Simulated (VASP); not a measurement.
A run of VASP 6.6.1 is set up as follows.

Contents of INCAR:

```
SYSTEM = WS2
PREC = Accurate
ENCUT = 520
EDIFF = 1E-6
ISMEAR = -1
SIGMA = 0.02
LREAL = .FALSE.
LASPH = .TRUE.
NELM = 100
ALGO = Normal
ISIF = 2
LWAVE = .FALSE.
LCHARG = .TRUE.
GGA = PE
IVDW = 12
LELF = .TRUE.
LVHAR = .TRUE.
NBANDS = 20
```

KPOINTS

```
Automatic mesh
0
G
  8 8 8
  0 0 0
```

The input POSCAR:

```
WS2
1.0
    1.5787673149      0.9115017342      6.0415736055
   -1.5787673149      0.9115017342      6.0415736055
    0.0000000000     -1.8230034685      6.0415736055
W S
1 2
Direct
   -0.0000231004     -0.0000231004     -0.0000231004
    0.4201088910      0.4201088910      0.4201088910
    0.2465808761      0.2465808761      0.2465808761
```

Potentials or basis: VASP PAW PBE potentials, release 64 (W_sv, S).

The run is started by

```sh
$ cat potpaw_PBE.64/W_sv/POTCAR potpaw_PBE.64/S/POTCAR > POTCAR
$ mpirun -np 1 vasp_std > vasp.out
```

(1) Predict the band gap on the k mesh.

(2) Estimate the dispersion energy per atom.

(3) What does it give for the pressure?

(4) Predict the largest force.

Results:

(1) 1.08 eV (least direct gap 2.22 eV).

(2) -0.437 eV.

(3) 0.0 GPa.

(4) 0.003 eV/Å.

Caveat: spin-orbit coupling is left out, which moves the levels of the heavy elements.

Timing: the PBE+D3(BJ) single point behind this (3 atoms in its input) took 5.6 min of wall time on one MPI rank of Intel Xeon 8259CL. The host was shared, so the time is rough.
